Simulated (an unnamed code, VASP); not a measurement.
**TiC in VASP and in the unnamed code**

```
Ti C
1.0
     4.01609    0.00000    0.00000
     0.00000    4.01609    0.00000
     0.00000    0.00000    4.87159
Ti C
3 3
Direct
  0.50000 0.50000 0.74136
  0.00000 0.50000 0.59563
  0.50000 0.00000 0.59563
  0.00000 0.50000 0.23433
  0.50000 0.00000 0.23433
  0.00000 0.00000 0.21923
```

Alike in both runs: task single point; functional PBE; k mesh 4 × 4 × 4; occupations gaussian, width 0.1 eV; no spin polarisation.

```csv
,VASP,unnamed code
version,VASP 6.6.1,unnamed code
potentials or method,"VASP PAW PBE potentials, release 64 (Ti_sv, C)","scalar-relativistic, plane waves, PAW"
plane-wave cutoff (eV),520,420
valence electrons in the cell,48,48
```

The unnamed code gave:

```
gap on the k mesh at the Fermi level (eV)                     : none
pressure (GPa)                                                : 15.7
traceless stress, the component that is largest in VASP (GPa) : -0.51
rms of the force components (eV/Å)                            : 2.428
```

Q: Estimate VASP's values.

A: gap on the k mesh at the Fermi level (eV): none; pressure (GPa): 16.5; traceless stress, the component that is largest in VASP (GPa): -0.90; rms of the force components (eV/Å): 2.433.

Atom by atom the forces differ by 0.030 eV/Å (rms over components). A gap of «none» marks a metal or a gap that the smearing closes.

The k mesh is coarse, so the values compare programs but aren't converged.

Time and hardware:

|  | VASP | unnamed code |
| --- | --- | --- |
| wall time | not given | 4.3 s |
| run on | 1 core | 1 thread |
| processor | AMD EPYC 7R13 | Arm Neoverse V2 |
| launch command | `mpirun -np 1 vasp_std > vasp.out` | `dft run input.yaml --threads 1 --pin off --max-ram 2560MiB --backend cpu --events-out ev --progress --plain --runs-dir out` |

Each time is that of a single run on a host shared with other jobs, which can slow it. A run may also have computed things that aren't shown. The unnamed code was a development build. These times show the scale of the cost.
